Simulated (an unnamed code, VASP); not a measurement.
**Sr in VASP and in the unnamed code**

```xyz
8
Lattice="7.6937 0.0000 0.0000 0.0000 7.6937 0.0000 0.0000 0.0000 7.6937" Properties=species:S:1:pos:R:3 pbc="T T T"
Sr    0.0000    0.0000    0.0000
Sr    3.8468    3.8468    3.8468
Sr    1.9234    7.6937    3.8468
Sr    5.7703    7.6937    3.8468
Sr    3.8468    1.9234    7.6937
Sr    3.8468    5.7703    7.6937
Sr    0.0000    3.8468    1.9234
Sr    0.0000    3.8468    5.7703
```

Alike in both runs: functional r2SCAN; k mesh 4 × 4 × 4; occupations fermi-dirac, width 0.1 eV; no spin polarisation.

The unnamed code relaxed the structure, and its values are those at the end. VASP's run is a single point on that final structure, the one shown.

|  | VASP | unnamed code |
| --- | --- | --- |
| version | VASP 6.6.1 | unnamed code |
| potentials or method | VASP PAW PBE potentials, release 64 (Sr_sv) | plane waves (500 eV) with PAW, scalar-relativistic |
| plane-wave cutoff (eV) | 520 | 500 |
| valence electrons in the cell | 80 | 80 |

```tsv
	VASP	unnamed code	unnamed code less VASP
pressure (GPa)	0.0	0.0	-0.03
```

VASP's potentials were made for PBE, not for r2SCAN.
